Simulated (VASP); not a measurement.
Runs of VASP 6.6.1 on Al2C. The structure is that of space group F-43m (No. 216), or close to it. The cells are those of the table. The cell was generated, and may not be a known phase.

```csv
task,cell,k mesh,smearing,gap on the mesh (eV),pressure (GPa)
single point,"a = 4.020 Å, angles 60.0°, 3 atoms",6 × 6 × 6,gaussian 0.1 eV,(a),(b)
single point,"a = 4.030 Å, angles 60.0°, 3 atoms",12 × 12 × 12,gaussian 0.02 eV,0.15,0.0
single point,"a = 3.397 Å, angles 60.0°, 3 atoms",6 × 6 × 6,gaussian 0.1 eV,none,102.6
relaxation of cell and atoms,"relaxed from a = 3.397 Å, angles 60.0°, 3 atoms",6 × 6 × 6,gaussian 0.1 eV,0.53,-0.3
```

Alike in all rows: level PBE; potentials or basis VASP PAW PBE potentials, release 64 (Al, C); no spin polarisation; cutoff (eV) 600.

**Question.** Estimate the missing entries.

**Answer.** (a) 0.54; (b) 0.2.

Caveats: some runs use coarse meshes.

A k mesh can miss the band edges.

A gap of «none» marks levels without a gap at the run's occupations.

Wall times with 3 atoms in the input: PBE single point (3 runs), 5.6 to 25 s each; PBE cell relaxation, 19 s. They ran on one MPI rank of Intel Xeon 8481C. Launch command: `mpirun -np 1 vasp_std > vasp.out`. This isn't a like-for-like benchmark. The hosts were shared with other jobs, which can slow a run.
